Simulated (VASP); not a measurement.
Input of a VASP 6.6.1 run:

The input INCAR:

```
SYSTEM = Si2Ge3
PREC = Accurate ; ENCUT = 600
EDIFF = 1E-6 ; ISMEAR = 0
SIGMA = 0.1 ; LREAL = .False.
LASPH = .True. ; NELM = 100
ALGO = Fast ; ISIF = 3
LWAVE = .False. ; LCHARG = .False.
GGA = PE ; IBRION = 2
NSW = 100 ; EDIFFG = -0.01
```

KPOINTS

```
regular mesh
0
Gamma
  12 12 2
  0 0 0
```

Contents of POSCAR:

```
Si2Ge3
1.0
    2.9937390228      0.0000000000      0.0000000000
   -1.4968695114      2.5926540461      0.0000000000
    0.0000000000      0.0000000000     22.7021614570
Si Ge
4 6
Direct
    0.3333333333      0.6666666667      0.8059449170
    0.3333333333      0.6666666667      0.0000000000
    0.3333333333      0.6666666667      0.1940550830
    0.6666666667      0.3333333333      0.5000000000
    0.3333333333      0.6666666667      0.5968221879
    0.3333333333      0.6666666667      0.4031778121
    0.6666666667      0.3333333333      0.7111803042
    0.6666666667      0.3333333333      0.9031410605
    0.6666666667      0.3333333333      0.0968589395
    0.6666666667      0.3333333333      0.2888196958
```

Potentials or basis: VASP PAW PBE potentials, release 64 (Si, Ge_d).

Command:

```console
$ cat potpaw_PBE.64/Si/POTCAR potpaw_PBE.64/Ge_d/POTCAR > POTCAR
$ mpirun -np 1 vasp_std > vasp.out
```

Predict the relaxed cell.

a = 2.951 Å, b = 2.951 Å, c = 23.342 Å, α = 90.00°, β = 90.00°, γ = 120.00°.

Predict the relaxed volume.

17.60 Å³/atom.

Forces on the atoms (eV/Å):
```
Si   0.000  0.000 -0.006
Si   0.000  0.000  0.000
Si   0.000  0.000  0.006
Si   0.000  0.000  0.000
Ge   0.000  0.000 -0.008
Ge   0.000  0.000  0.008
Ge   0.000  0.000 -0.004
Ge   0.000  0.000  0.001
Ge   0.000  0.000 -0.001
Ge   0.000  0.000  0.004
```

Run time: the PBE cell relaxation behind this (10 atoms in its input) took 1.9 h of wall time on one MPI rank of virtual AMD Turin. The host was shared, so the time is rough.
